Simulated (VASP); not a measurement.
# Al32HNO47 (a cell with a defect) (N_O-H) in VASP: further runs

Aim: see how the results for Al32HNO47 (a cell with a defect) (N_O-H) move with the level of theory and the settings. Levels: PBE, r2SCAN. Tasks: single point.

Program: VASP 6.6.1. These are calculated values, not measurements. Logs are shortened: lines on timing, memory, paths and dates and some standing lists are left out, and cuts for length are marked.

**1. The cell of the first run**

The cell holds a defect, 81 atoms: a = 10.361 Å, b = 10.361 Å, c = 10.361 Å, α = 55.29°, β = 55.29°, γ = 55.29°.

**2. Single point, PBE, collinear spin**

The input, INCAR:

```
SYSTEM = Al32HNO47
ALGO = Normal
EDIFF = 1E-6
ENCUT = 520
GGA = PE
ISIF = 2
ISMEAR = 0
ISPIN = 2
LASPH = .True.
LCHARG = .False.
LORBIT = 11
LREAL = Auto
LWAVE = .False.
MAGMOM = 0.01 0 0.01 0.01 0.01 0.01 0 0 0 0.01 0.01 0.01 0.01 0 0.01 0.01 0 0.01 0.01 0.01 0.01 0 0 0 0.01 0.01 0.01 0.01 0 0.01 0.01 0.01 0.01 0.01 0.01 0.01 0.01 0.01 0.01 0.01 0.01 0.01 0.01 0.01 0.01 0.01 0.01 0.01 0.01 0.01 0.01 0.01 0.01 0.01 0.01 0.01 0.01 0.01 0.01 0.01 0.01 0.01 0.01 0.01 0.01 0.01 0.01 0.01 0.01 0.01 0.01 0.01 0.01 0.01 0.01 0.01 0.01 0.01 0.01 0 0
NBANDS = 242
NELECT = 385.0
NELM = 150
NUPDOWN = 1.0
PREC = Accurate
SIGMA = 0.01
```

The input, KPOINTS:

```
k-points
0
Gamma
  1 1 1
  0 0 0
```

The input, POSCAR:

```
Al32HNO47
1.0
    4.8078835200      2.7758328500      8.7484141900
   -4.8078835200      2.7758328500      8.7484141900
    0.0000000000     -5.5516656900      8.7484141900
Al O N H
32 47 1 1
Direct
    0.3251387959      0.3231205758      0.3254517792
    0.4228764152      0.4303261400      0.4273549705
    0.0735717455      0.0744597821      0.0760434025
    0.1780703263      0.1753526088      0.1770476501
    0.3257421274      0.3226646603      0.8245216225
    0.4268611502      0.4255145447      0.9272727153
    0.0761356559      0.0732423245      0.5751894845
    0.1758444447      0.1756897059      0.6788244633
    0.3242632896      0.8241255686      0.3256820302
    0.4275026743      0.9258197190      0.4272256435
    0.0757724148      0.5746806744      0.0743534405
    0.1766245994      0.6763196695      0.1782122347
    0.3243032930      0.8229003651      0.8257959238
    0.4252909919      0.9242517888      0.9308038474
    0.0733707542      0.5738921605      0.5766849011
    0.1771636086      0.6757696435      0.6777009230
    0.8314509224      0.3308431736      0.3231231316
    0.9288889630      0.4273067975      0.4293909625
    0.5750201452      0.0732153175      0.0732004314
    0.6754599844      0.1750446859      0.1756173416
    0.8247266653      0.3236132633      0.8259215596
    0.9268039902      0.4262947974      0.9281352825
    0.5671460850      0.0710891955      0.5836226898
    0.6809950200      0.1743211118      0.6717376143
    0.8243252001      0.8239836373      0.3256046728
    0.9271438148      0.9255541356      0.4285190025
    0.5748560724      0.5733801971      0.0756213819
    0.6765688427      0.6772047143      0.1767395528
    0.8248400945      0.8231167507      0.8258432418
    0.9270475830      0.9261923520      0.9268494212
    0.5750166712      0.5731752218      0.5749756474
    0.6769093957      0.6750784952      0.6780866406
    0.2233784426      0.0280346350      0.3761518811
    0.4724740879      0.1248280680      0.2785626047
    0.0318521907      0.3754192629      0.2222463111
    0.3763558510      0.2216217719      0.0284659619
    0.1265189461      0.2782214363      0.4734901762
    0.2790645553      0.4716899062      0.1263003168
    0.2216860782      0.0274204174      0.8776895897
    0.4709451410      0.1223506301      0.7822518737
    0.0282262736      0.3747885601      0.7242781507
    0.3728582011      0.2206035926      0.5307571500
    0.1258065908      0.2779890179      0.9734108276
    0.2773872576      0.4720849355      0.6273471672
    0.2220674853      0.5285943333      0.3770787293
    0.4713762927      0.6276172700      0.2777996205
    0.0281310872      0.8756347680      0.2240578331
    0.3752165915      0.7213250518      0.0305964527
    0.1257799874      0.7779862849      0.4736568077
    0.2781755655      0.9717518097      0.1274544182
    0.2235697400      0.5277086987      0.8759905357
    0.4726489513      0.6237771254      0.7797071368
    0.0298032705      0.8747143310      0.7229676102
    0.3763780836      0.7212208238      0.5290747124
    0.1256258490      0.7780530283      0.9734735266
    0.2790253366      0.9707670604      0.6267129829
    0.7201827388      0.0276026227      0.3777362273
    0.9727969538      0.1259569724      0.2802394572
    0.5280252733      0.3751154254      0.2208375127
    0.8744901569      0.2216960142      0.0309533267
    0.7806382612      0.4736851709      0.1251375186
    0.7233843615      0.0281220554      0.8745527980
    0.9729772848      0.1247640573      0.7801507029
    0.5304799382      0.3734597012      0.7199079249
    0.8792713553      0.2227401774      0.5294534038
    0.6261414819      0.2774738348      0.9717799930
    0.7790094343      0.4719232818      0.6273015083
    0.7255825357      0.5314767740      0.3745058617
    0.9736631138      0.6255233023      0.2797426328
    0.5290499764      0.8752939049      0.2226435971
    0.8762979828      0.7221054827      0.0292581360
    0.6256219873      0.7780941650      0.4736999757
    0.7789289167      0.9714276399      0.1260616646
    0.7223832871      0.5278863063      0.8770117228
    0.9726928639      0.6246611891      0.7800146774
    0.5274612992      0.8723796891      0.7257936472
    0.8753714560      0.7215345663      0.5301092644
    0.6255882465      0.7781735992      0.9732777764
    0.7799012511      0.9680213758      0.6280930962
    0.6288923296      0.2791344221      0.4643694214
    0.6866338786      0.2266744919      0.3759779865
```

Potentials or basis: VASP PAW PBE potentials, release 64 (Al, O, N, H).

Command:

```console
$ cat potpaw_PBE.64/Al/POTCAR potpaw_PBE.64/O/POTCAR potpaw_PBE.64/N/POTCAR potpaw_PBE.64/H/POTCAR > POTCAR
$ mpirun -np 1 vasp_gam > vasp.out
```

OUTCAR:

```text
SYSTEM = Al32HNO47
   EDIFF = 1E-6
   ENCUT = 520
   GGA = PE
   ISIF = 2
   ISMEAR = 0
   ISPIN = 2
   LASPH = .True.
   LORBIT = 11
   LREAL = Auto
   NELECT = 385.0
   NELM = 150
   NUPDOWN = 1.0
   PREC = Accurate

 ion  position               nearest neighbor table
   1  0.325  0.323  0.325-  37 1.87  34 1.87  38 1.88  59 1.98  42 1.98  45 2.00   2 2.68  20 2.81
                            12 2.83   8 2.83  18 3.23  10 3.25   6 3.25
   2  0.423  0.430  0.427-  44 1.86  46 1.87  80 1.90  45 1.96  59 2.03  42 2.03   1 2.68  15 2.80
                            27 2.82  23 2.88   9 3.22   5 3.24  17 3.35
   3  0.074  0.074  0.076-  47 1.87  60 1.87  39 1.87  43 1.99  50 2.00  58 2.00   4 2.68  22 2.82
                            14 2.82  26 2.82   8 3.25  12 3.25  20 3.26
   4  0.178  0.175  0.177-  36 1.87  33 1.87  35 1.88  50 1.98  58 1.99  43 1.99   3 2.68  17 2.79
                             9 2.81   5 2.82  19 3.24   7 3.25  11 3.26
   5  0.326  0.323  0.825-  40 1.87  44 1.87  43 1.88  36 1.99  64 1.99  51 2.00   6 2.68   4 2.82
                            16 2.83  24 2.85   2 3.24  14 3.25  22 3.26
   6  0.427  0.426  0.927-  52 1.87  66 1.87  38 1.88  51 1.98  36 1.99  64 2.02   5 2.68  11 2.81
                            19 2.82  31 2.82  13 3.25  21 3.25   1 3.25
   7  0.076  0.073  0.575-  65 1.86  33 1.87  53 1.87  56 1.98  37 2.00  63 2.00   8 2.68  10 2.81
                            30 2.82  18 2.83  24 3.24  16 3.25   4 3.25
   8  0.176  0.176  0.679-  42 1.85  41 1.87  39 1.87  63 1.98  37 1.99  56 2.00   7 2.68  21 2.81
                            13 2.82   1 2.83  23 3.20   3 3.25  15 3.25
   9  0.324  0.824  0.326-  46 1.86  50 1.87  49 1.87  33 1.99  54 1.99  70 1.99  10 2.68   4 2.81
                            16 2.82  28 2.82   2 3.22  14 3.23  26 3.24
  10  0.428  0.926  0.427-  72 1.87  34 1.87  56 1.87  33 1.99  70 1.99  54 2.00   9 2.68   7 2.81
                            31 2.82  19 2.83  25 3.24   1 3.25  13 3.25
  11  0.076  0.575  0.074-  35 1.87  51 1.87  71 1.87  55 1.98  38 1.99  69 2.00  12 2.68   6 2.81
                            30 2.82  18 2.84  16 3.24  28 3.26   4 3.26
  12  0.177  0.676  0.178-  48 1.87  45 1.87  47 1.88  69 1.98  55 2.00  38 2.00  11 2.68  13 2.82
                            25 2.82   1 2.83   3 3.25  27 3.25  15 3.25
  13  0.324  0.823  0.826-  55 1.87  56 1.87  52 1.88  76 1.98  48 2.00  39 2.00  14 2.69  12 2.82
                            32 2.82   8 2.82  30 3.25   6 3.25  10 3.25
  14  0.425  0.924  0.931-  50 1.86  40 1.87  78 1.87  48 1.98  39 2.00  76 2.00  13 2.69  23 2.78
                            27 2.81   3 2.82   9 3.23   5 3.25  29 3.26
  15  0.073  0.574  0.577-  77 1.87  41 1.87  45 1.88  75 1.98  44 1.99  49 2.00  16 2.68   2 2.80
                            22 2.81  26 2.81  32 3.24   8 3.25  12 3.25
  16  0.177  0.676  0.678-  51 1.87  53 1.87  54 1.87  44 1.99  49 1.99  75 1.99  15 2.68   9 2.82
                            29 2.82   5 2.83  11 3.24  31 3.25   7 3.25
  17  0.831  0.331  0.323-  61 1.89  58 1.91  35 1.92  80 1.93  68 1.95  65 1.98  81 1.99  18 2.63
                            28 2.79   4 2.79  24 2.81  22 3.26  26 3.33   2 3.35
  18  0.929  0.427  0.429-  37 1.86  67 1.86  69 1.86  65 1.99  68 2.00  35 2.02  17 2.63  31 2.83
                             7 2.83  11 2.84   1 3.23  21 3.23  25 3.23
  19  0.575  0.073  0.073-  70 1.87  36 1.87  62 1.87  66 1.99  73 2.00  34 2.00  20 2.67  30 2.82
                             6 2.82  10 2.83  28 3.23   4 3.24  24 3.28
  20  0.675  0.175  0.176-  60 1.88  59 1.88  57 1.89  34 1.97  73 1.97  66 1.98  19 2.67  21 2.81
                             1 2.81  25 2.82   3 3.26  27 3.26  23 3.33
  21  0.825  0.324  0.826-  67 1.87  66 1.87  63 1.87  41 1.99  74 1.99  60 1.99  22 2.69  20 2.81
                             8 2.81  32 2.81  18 3.23  30 3.25   6 3.25
  22  0.927  0.426  0.928-  61 1.86  75 1.87  43 1.87  41 1.99  74 1.99  60 2.00  21 2.69  15 2.81
                             3 2.82  27 2.82  29 3.24   5 3.26  17 3.26
  23  0.567  0.071  0.584-  76 1.84  42 1.87  57 1.92  40 1.95  81 2.01  79 2.03  80 2.05  24 2.67
                            14 2.78   2 2.88  26 2.88   8 3.20  32 3.24  20 3.33
  24  0.681  0.174  0.672-  65 1.88  64 1.89  62 1.89  79 1.98  80 2.02  40 2.03  23 2.67  17 2.81
                            29 2.82   5 2.85   7 3.24  31 3.26  19 3.28
  25  0.824  0.824  0.326-  69 1.87  72 1.87  73 1.88  57 1.99  47 1.99  77 1.99  26 2.69  20 2.82
                            12 2.82  32 2.82  18 3.23  10 3.24  30 3.26
  26  0.927  0.926  0.429-  79 1.86  49 1.87  58 1.89  47 1.99  77 1.99  57 2.02  25 2.69  15 2.81
                             3 2.82  23 2.88   9 3.24  29 3.25  17 3.33
  27  0.575  0.573  0.076-  74 1.87  59 1.87  48 1.88  46 1.99  78 1.99  61 2.00  28 2.68  14 2.81
[... 379 lines left out ...]
  volume of cell :      700.53
 maximum number of plane-waves:      9404
 NGX is ok and might be reduce to    80
   NGX = 39   NGY = 39   NGZ = 39

 number of electron     384.9999996 magnetization       0.9999193

 Free energy of the ion-electron system (eV)
  ---------------------------------------------------
  ext. energy  EPLUGINS =         0.00000000
  ---------------------------------------------------
  free energy    TOTEN  =      -589.27952108 eV

  energy without entropy =     -589.27952108  energy(sigma->0) =     -589.27952108

 E-fermi :   6.3150     XC(G=0): -11.5848

 val. band max:       11.6864527537   @ k =   0.0000   0.0000   0.0000
 cond. band min:      11.7369801217   @ k =   0.0000   0.0000   0.0000
 fundamental gap:      0.0505273681
 Fermi energy:        11.7388444223

 spin component 1

 k-point     1 :       0.0000    0.0000    0.0000
  band No.  band energies     occupation
      1     -13.1899      1.00000
      2     -12.2549      1.00000
      3     -12.2360      1.00000
      4     -12.1312      1.00000
      5     -12.1181      1.00000
      6     -12.1087      1.00000
[... 196 lines left out ...]
    203      15.0351      0.00000
    204      15.1008      0.00000
 Fermi energy:         6.3149680520

 spin component 2

 k-point     1 :       0.0000    0.0000    0.0000
  band No.  band energies     occupation
      1     -13.1741      1.00000
      2     -12.2400      1.00000
      3     -12.2216      1.00000
      4     -12.1169      1.00000
      5     -12.1036      1.00000
      6     -12.0945      1.00000
[... 196 lines left out ...]
    203      15.0773      0.00000
    204      15.1414      0.00000
 [bands above 204 left out]

------------------------ aborting loop because EDIFF is reached ----------------------------------------

  FORCE on cell =-STRESS in cart. coord.  units (eV):
  Direction    XX          YY          ZZ          XY          YZ          ZX
  --------------------------------------------------------------------------------------
  -------------------------------------------------------------------------------------
  Total       28.1564910     28.6704676     26.1241456     -0.4603464      2.2494481      1.1199024
  in kB       64.3963538     65.5718631     59.7482023     -1.0528523      5.1446842      2.5613146
  external PRESSURE =      63.2388064 kB  Pullay stress =       0.0000000 kB

 VOLUME and BASIS-vectors are now :
 -----------------------------------------------------------------------------
  energy-cutoff  :      520.00
  volume of cell :      700.53
      direct lattice vectors                 reciprocal lattice vectors
     4.807883520  2.775832850  8.748414190     0.103995864  0.060042040  0.038102144
    -4.807883520  2.775832850  8.748414190    -0.103995864  0.060042040  0.038102144
     0.000000000 -5.551665690  8.748414190     0.000000000 -0.120084080  0.038102144

 POSITION                                       TOTAL-FORCE (eV/Angst)
 -----------------------------------------------------------------------------------
      0.00970     -0.00734      8.51843        -0.002834      0.001501     -0.012992
     -0.03582     -0.00418     11.20285         0.003509      0.004101      0.012147
     -0.00427     -0.01126      1.96030         0.002293      0.002510     -0.007530
      0.01307     -0.00187      4.64078        -0.001368      0.005413      0.012261
      0.01480     -2.77760     12.88579         0.001974     -0.001319     -0.005150
      0.00647     -2.78186     15.56910         0.001578     -0.002072      0.005556
[... 73 lines left out ...]
      1.68160     -0.05749     12.00629        -0.018578     -0.012988      0.010270
      2.21143      0.44789     11.27921         0.018367      0.019521     -0.024818
 -----------------------------------------------------------------------------------
    total drift:                               -0.011009     -0.006024      0.059942

  FREE ENERGIE OF THE ION-ELECTRON SYSTEM (eV)
  ---------------------------------------------------
  free  energy   TOTEN  =      -589.2795210829 eV

  energy  without entropy=     -589.2795210829  energy(sigma->0) =     -589.27952108

 total charge

# of ion       s       p       d       tot
------------------------------------------
    1        0.314   0.388   0.000   0.702
    2        0.324   0.401   0.000   0.724
    3        0.314   0.387   0.000   0.701
    4        0.314   0.388   0.000   0.702
    5        0.313   0.386   0.000   0.700
    6        0.314   0.386   0.000   0.700
[... 73 lines left out ...]
   80        1.237   2.731   0.000   3.968
   81        0.630   0.101   0.000   0.732
--------------------------------------------------
tot         84.880 185.689   0.000 270.569

 magnetization (x)

# of ion       s       p       d       tot
------------------------------------------
    1        0.008   0.000   0.000   0.008
    2        0.006   0.000   0.000   0.006
    3        0.008   0.000   0.000   0.009
    4        0.009   0.000   0.000   0.009
    5        0.008   0.000   0.000   0.009
    6        0.008   0.000   0.000   0.009
[... 73 lines left out ...]
   80        0.007   0.000   0.000   0.008
   81        0.000   0.001   0.000   0.001
--------------------------------------------------
tot          0.570  -0.042   0.000   0.528
```

It took 24 min on 1 thread of AMD EPYC, shared host; peak memory 1.4 GiB.

Results:

```yaml
Free_energy: -589.2795 eV
Largest_force: 0.037 eV/Å
Net_moment: 1.00 μB per cell
Valence_electrons_inside_the_program's_atomic_spheres: Al 0.70, 0.72, 0.71; O 5.18, 5.17, 5.16, 5.19; N 3.97; H 0.73
```

Forces on the atoms (eV/Å):
```
Al  -0.003  0.002 -0.013
Al   0.004  0.004  0.012
Al   0.002  0.003 -0.008
Al  -0.001  0.005  0.012
Al   0.002 -0.001 -0.005
Al   0.002 -0.002  0.006
Al  -0.003  0.002 -0.008
Al  -0.005 -0.001  0.004
Al   0.002 -0.001 -0.008
Al  -0.005  0.002  0.005
Al   0.003  0.000 -0.008
Al   0.002  0.002  0.006
Al   0.002 -0.002 -0.012
Al  -0.005 -0.005  0.009
Al   0.005  0.001 -0.007
Al   0.001  0.002  0.011
Al   0.001 -0.007 -0.009
Al   0.003  0.000  0.004
Al  -0.004  0.001 -0.010
Al  -0.002  0.001  0.007
Al   0.002  0.000 -0.012
Al   0.002  0.000  0.008
Al  -0.002  0.003  0.002
Al  -0.008  0.005  0.006
Al   0.004  0.002 -0.010
Al  -0.005  0.004  0.008
Al   0.000 -0.006 -0.006
Al   0.000 -0.004  0.009
Al   0.000  0.001 -0.008
Al   0.001  0.003  0.011
Al  -0.002 -0.005 -0.010
Al   0.000 -0.001  0.004
O   -0.001 -0.001  0.000
O    0.002 -0.004  0.001
O   -0.002  0.004  0.000
O    0.002 -0.001  0.000
O    0.001  0.000  0.004
O    0.003 -0.002  0.003
O   -0.002  0.001 -0.001
O    0.001  0.000 -0.003
O    0.002  0.001  0.000
O    0.004 -0.001  0.001
O   -0.004  0.001 -0.001
O    0.003 -0.002 -0.001
O   -0.003 -0.001  0.000
O   -0.001 -0.002 -0.002
O    0.000 -0.002 -0.001
O    0.001  0.001  0.002
O   -0.002  0.001 -0.001
O    0.004 -0.001 -0.001
O   -0.004  0.002 -0.001
O   -0.003  0.001  0.002
O    0.002  0.001  0.000
O    0.003  0.000  0.002
O   -0.004  0.000 -0.001
O    0.005 -0.001  0.003
O   -0.007 -0.005  0.007
O   -0.004 -0.003  0.000
O    0.000  0.001  0.002
O    0.001 -0.003  0.000
O    0.002 -0.003  0.001
O   -0.001 -0.002  0.001
O    0.000 -0.002  0.002
O    0.004  0.004 -0.002
O    0.002 -0.003 -0.005
O   -0.002  0.003  0.001
O    0.003  0.000  0.003
O   -0.003  0.003  0.002
O   -0.005 -0.003  0.003
O    0.002  0.002  0.003
O    0.003 -0.002  0.001
O   -0.001  0.004  0.002
O    0.005 -0.003  0.001
O   -0.004  0.002  0.003
O   -0.002 -0.002  0.001
O    0.004  0.005 -0.001
O   -0.001 -0.003 -0.001
O    0.001  0.005  0.000
O    0.005 -0.002 -0.003
N   -0.019 -0.013  0.010
H    0.018  0.020 -0.025
```

Caveat: the k points lie up to 0.79 Å⁻¹ apart; the cell carries a net charge on a neutralising background, which shifts energy and pressure; the cell is charged against a uniform background, so pressure and absolute levels hang on convention; the total moment is fixed, so each spin has its own Fermi level.

(Part 1 of 2 ends here.)
